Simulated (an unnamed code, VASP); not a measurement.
# TiCo: VASP beside the unnamed code

File INCAR:

```
SYSTEM = TiCo
PREC     = Accurate       ! precision mode
ENCUT    = 550            ! plane-wave cutoff, eV
EDIFF    = 1E-7           ! SCF threshold, eV
ISMEAR   = 0              ! smearing method
SIGMA    = 0.1            ! smearing width, eV
LREAL    = .False.        ! projectors in reciprocal space
LASPH    = .True.         ! aspherical terms in the spheres
NELM     = 300            ! most SCF steps
ALGO     = All            ! electronic algorithm
ISIF     = 3              ! what is computed and relaxed
LWAVE    = .False.        ! write WAVECAR
LCHARG   = .False.        ! write CHGCAR
ISPIN    = 2              ! spin polarisation
MAGMOM   = 0 3            ! initial moments
LORBIT   = 11             ! projections on sites
LMAXMIX  = 4              ! l up to which the mixer works
GGA      = PE             ! functional
IBRION   = 2              ! ionic algorithm
NSW      = 90             ! ionic steps
EDIFFG   = -0.04          ! ionic threshold
GGA_COMPAT= .False.      
NELMIN   = 4            
ISEARCH  = 1            
KPAR     = 4
```

File KPOINTS:

```
regular mesh
0
Gamma
  6 6 6
  0 0 0
```

The input POSCAR:

```
TiCo
1.0
    2.8092125200      0.0000000000      0.0000000000
    0.0000000000      2.8092125200      0.0000000000
    0.0000000000      0.0000000000      2.8092125200
Ti Co
1 1
Direct
    0.0000000000      0.0000000000      0.0000000000
    0.5000000000      0.5000000000      0.5000000000
```

Input for the unnamed code:

```yaml
crystal:
  lattice:
    - [2.80921252, 0.0, 0.0]
    - [0.0, 2.80921252, 0.0]
    - [0.0, 0.0, 2.80921252]
  atoms:
    - { symbol: Ti, position: [0.0, 0.0, 0.0] }
    - { symbol: Co, position: [0.5, 0.5, 0.5], spin: 3.0 }
basis:
  ecutwfc: 420
kpoints:
  mp_grid: { grid: [6, 6, 6] }
hamiltonian:
  xc: pbe
scf:
  occupations: { method: gaussian, width: 0.1 }
  lower_state_search: "off"
output:
  forces: true
  stress: true
  eigenvalues: true
  populations: true
magnetization:
  spin_polarized: true
relax:
  adjacent_minimum: "off"
  f_tol: 0.04
  max_steps: 70
  cell: { stress_tol: 0.4 }
```

Change from the starting cell: species swapped into the ZnAg type (Pm-3m, No. 221).

Alike in both runs: task relaxation of cell and atoms; functional PBE; k mesh 6 × 6 × 6; occupations gaussian, width 0.1 eV; collinear spin.

```csv
,VASP,unnamed code
version,VASP 6.6.1,unnamed code
potentials or method,"VASP PAW PBE potentials, release 64 (Ti_sv, Co)","scalar-relativistic, plane waves, PAW"
plane-wave cutoff (eV),550,420
valence electrons in the cell,21,29
```

VASP gave:

| Item | Value |
| --- | --- |
| gap on the k mesh at the Fermi level, each at its own relaxed structure (eV) | none |
| net moment per atom (μB) | 0.18 |
| size of the moment on the site where the two differ most (μB) | 0.49 |
| relaxed volume (Å³/atom) | 13.16 |
| relaxed length of the cell vector where the two differ most in proportion (Å) | 2.975 |

Problem. Which values does the unnamed code return?

Solution. gap on the k mesh at the Fermi level, each at its own relaxed structure (eV): none; net moment per atom (μB): 0.19; size of the moment on the site where the two differ most (μB): 0.52; relaxed volume (Å³/atom): 13.16; relaxed length of the cell vector where the two differ most in proportion (Å): 2.974.

Site moments also hang on the region over which each program counts them. A gap of «none» marks a metal or a gap that the smearing closes. VASP's potentials hold 21 valence electrons a cell and the unnamed code's 29, so a difference there can come from the potentials and not from the codes. The unnamed code's warnings: seeded moment not kept.

The k mesh is coarse, so the values compare programs but aren't converged. Noted on VASP's run: the volume moved by over 15 %.

How long it took:

- unnamed code: 22 s of wall time on 1 thread of an Intel Xeon at 2.7 GHz, started by `dft run input.yaml --threads 1 --pin off --max-ram 2560MiB --backend cpu --events-out ev --progress --plain --runs-dir out`.

Each time is that of a single run on a host shared with other jobs, which can slow it. The unnamed code's time covers its whole relaxation, of 7 steps. The unnamed code was a development build.
